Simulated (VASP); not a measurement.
# CdTe (pbe): single point with PBE

CdTe (pbe):

```xyz
2
Lattice="0.0171 3.3256 3.2877 3.3256 0.0171 3.2877 3.3427 3.3427 0.0000" Properties=species:S:1:pos:R:3 pbc="T T T"
Cd    0.0000    0.0000    0.0061
Te    1.6713    1.6713    1.6378
```

```yaml
Program: VASP 6.6.1
Task: single point
Functional: PBE
Potentials_or_basis: VASP PAW PBE potentials, release 64 (Cd, Te)
Cutoff: 500 eV
k_mesh: 8 × 8 × 8
Occupations: gaussian, width 0.01 eV
Spin: no spin polarisation
```

```yaml
Pressure: 0.0 GPa
Band_gap_on_the_k_mesh: 0.55 eV, direct
```

Stress tensor (GPa, compression positive):
```
-0.07 -0.19  0.00
-0.19 -0.07  0.00
 0.00  0.00  0.11
```

Levels at points of the mesh, in eV from the valence-band top:
```tsv
k point	band 7	band 8	band 9	band 10	band 11	band 12
(0.00, 0.00, 0.00)	-0.06	-0.01	0.00	0.55	4.58	4.62
(0.50, 0.00, 0.00)	-4.07	-0.76	-0.68	1.70	5.13	5.21
(0.50, 0.50, 0.00)	-3.98	-1.74	-1.66	2.56	2.73	8.52
(0.00, 0.00, 0.50)	-4.09	-0.70	-0.68	1.76	5.18	5.23
(0.50, 0.00, 0.50)	-4.03	-1.66	-1.65	2.68	2.74	8.42
```

It took 2.7 min on 1 thread of Intel Xeon 8259CL, with other jobs on the host, peak memory 0.27 GiB.

Caveat: spin-orbit coupling is left out, which moves the levels of the heavy elements. As with any semilocal functional, this PBE gap is likely too small.
